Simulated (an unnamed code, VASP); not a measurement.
**Two plane-wave programs on Ce**

```
Ce
1.0
     0.00000    2.62291    2.62291
     2.62291    0.00000    2.62291
     2.62291    2.62291    0.00000
Ce
1
Direct
  0.00000 0.00000 0.00000
```

Change from the starting cell: volume scaled by 1.05, no spin polarisation, PAW files.

Alike in both runs: task single point; functional LDA; k mesh 10 × 10 × 10; occupations fermi-dirac, width 0.1 eV; no spin polarisation.

|  | VASP | unnamed code |
| --- | --- | --- |
| version | VASP 6.6.1 | unnamed code |
| potentials or method | VASP PAW LDA potentials, release 64 (Ce) | PAW with the unnamed code's default frozen-core files, scalar-relativistic |
| plane-wave cutoff (eV) | 500 | 420 |
| valence electrons in the cell | 12 | 12 |

|  | VASP | unnamed code | unnamed code less VASP |
| --- | --- | --- | --- |
| pressure (GPa) | -9.2 | -9.2 | 0.00 |

LDA's correlation is that of Perdew and Zunger in VASP and of Perdew and Wang (1992) in the unnamed code.

Spin-orbit coupling is off throughout.

Time and hardware:

|  | VASP | unnamed code |
| --- | --- | --- |
| wall time | not given | 1.6 s |
| run on | 1 core | 1 thread |
| processor | Intel Xeon 8481C | Arm Neoverse V1 |
| launch command | `mpirun -np 1 vasp_std > vasp.out` | `dft run input.yaml --threads 1 --pin off --max-ram 3072MiB --backend cpu --events-out ev --progress --plain --runs-dir out` |

Each time is that of a single run on a host shared with other jobs, which can slow it. A run may also have computed things that aren't shown. The unnamed code was a development build. These times show the scale of the cost.
